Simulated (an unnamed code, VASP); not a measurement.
One calculation of C, two programs

File INCAR:

```
PREC     = Accurate       # precision mode
ENCUT    = 600            # plane-wave cutoff, eV
EDIFF    = 1E-6           # SCF threshold, eV
ISMEAR   = 0              # smearing method
SIGMA    = 0.1            # smearing width, eV
LREAL    = False          # projectors in reciprocal space
LASPH    = True           # aspherical terms in the spheres
NELM     = 200            # most SCF steps
ALGO     = Normal         # electronic algorithm
ISIF     = 2              # what is computed and relaxed
LWAVE    = False          # write WAVECAR
LCHARG   = False          # write CHGCAR
ISPIN    = 2              # spin polarisation
MAGMOM   = 1              # initial moments
LORBIT   = 11             # projections on sites
GGA      = PE             # functional
NBANDS   = 12             # bands
GGA_COMPAT= False
```

The input KPOINTS:

```
Automatic mesh
0
Gamma
  14 14 14
```

Contents of POSCAR:

```
C
1.0
   -0.7805672642      0.8477775876      3.8205014154
    0.7805672642     -0.8477775876      3.8205014154
    0.7805672642      0.8477775876     -3.8205014154
C
1
Direct
    0.5000000000      0.0000000000      0.5000000000
```

Input for the unnamed code:

```yaml
crystal:
  lattice:
    - [-0.7805672642, 0.8477775876, 3.8205014154]
    - [0.7805672642, -0.8477775876, 3.8205014154]
    - [0.7805672642, 0.8477775876, -3.8205014154]
  atoms:
    - { symbol: C, position: [0.5, 0.0, 0.5], spin: 1.0 }
basis:
  ecutwfc: 420
kpoints:
  mp_grid: { grid: [14, 14, 14] }
hamiltonian:
  xc: pbe
scf:
  occupations: { method: gaussian, width: 0.1 }
  lower_state_search: "off"
output:
  forces: true
  stress: true
  eigenvalues: true
  populations: true
magnetization:
  spin_polarized: true
```

Alike in both runs: task single point; functional PBE; k mesh 14 × 14 × 14; occupations gaussian, width 0.1 eV; collinear spin.

|  | VASP | unnamed code |
| --- | --- | --- |
| version | VASP 6.6.1 | unnamed code |
| potentials or method | VASP PAW PBE potentials, release 64 (C) | scalar-relativistic, plane waves, PAW |
| plane-wave cutoff (eV) | 600 | 420 |
| valence electrons in the cell | 4 | 4 |

|  | VASP | unnamed code | unnamed code less VASP |
| --- | --- | --- | --- |
| gap on the k mesh at the Fermi level (eV) | none | none | - |
| pressure (GPa) | -2.3 | -2.3 | +0.01 |
| traceless stress, the component that is largest in VASP (GPa) | -6.33 | -6.19 | +0.134 |
| net moment per atom (μB) | 0.00 | 0.00 | 0.000 |

A gap of «none» marks a metal or a gap that the smearing closes. With one functional, cell and mesh, what is left measures potentials, basis and numerics. The unnamed code's warnings: seeded moment not kept.

The k mesh is coarse, so the values compare programs but aren't converged.

How long it took:

|  | unnamed code | VASP |
| --- | --- | --- |
| wall time | 19 s | not given |
| run on | 1 thread | 1 core |
| processor | Arm Neoverse N1 | Intel Xeon 8259CL |
| launch command | `dft run input.yaml --threads 1 --pin off --max-ram 2560MiB --backend cpu --events-out ev --progress --plain --runs-dir out` | `mpirun -np 1 vasp_std > vasp.out` |

Each run was timed once on a host shared with other jobs, which can slow it. A run may also have computed things that aren't shown. The unnamed code was a development build.
